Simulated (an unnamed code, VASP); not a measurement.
# Two plane-wave programs on PbSe

```
Pb Se
1.0
    -2.19829    2.19829    3.10931
     2.19829   -2.19829    3.10931
     2.19829    2.19829   -3.10931
Pb Se
1 1
Direct
  0.49762 0.49762 0.00000
  0.99698 0.99698 0.00000
```

Change from the starting cell: the structure that the rattled cell fell into.

Alike in both runs: functional PBE; k mesh 12 × 12 × 12; occupations gaussian, width 0.02 eV; no spin polarisation.

The unnamed code relaxed the structure, and its values are those at the end. VASP's run is a single point on that final structure, the one shown.

|  | VASP | unnamed code |
| --- | --- | --- |
| version | VASP 6.6.1 | unnamed code |
| potentials or method | VASP PAW PBE potentials, release 64 (Pb_d, Se) | scalar-relativistic, plane waves, PAW |
| plane-wave cutoff (eV) | 520 | 420 |
| valence electrons in the cell | 20 | 30 |

|  | VASP | unnamed code | unnamed code less VASP |
| --- | --- | --- | --- |
| gap on the k mesh at the Fermi level (eV) | 0.44 | 0.43 | -0.005 |
| least direct gap on the mesh (eV) | 0.44 | 0.43 | -0.005 |
| pressure (GPa) | 0.0 | 0.0 | +0.02 |

VASP's potentials hold 20 valence electrons a cell and the unnamed code's 30, so a difference there can come from the potentials and not from the codes.

Spin-orbit coupling is off throughout.

Run times:

|  | unnamed code | VASP |
| --- | --- | --- |
| wall time | 31 s | not given |
| run on | 1 thread | 1 core |
| processor | Arm Neoverse V2 | Intel Xeon Platinum 8259CL (Skylake/Cascade Lake) |
| launch command | `dft run input.yaml --threads 1 --pin off --max-ram 2048MiB --backend cpu --events-out ev --progress --plain --runs-dir out` | `mpirun -np 1 vasp_std > vasp.out` |

Each time is that of a single run on a shared host, so it is rough. The unnamed code's time covers its whole relaxation, of 2 steps. The unnamed code was a development build.
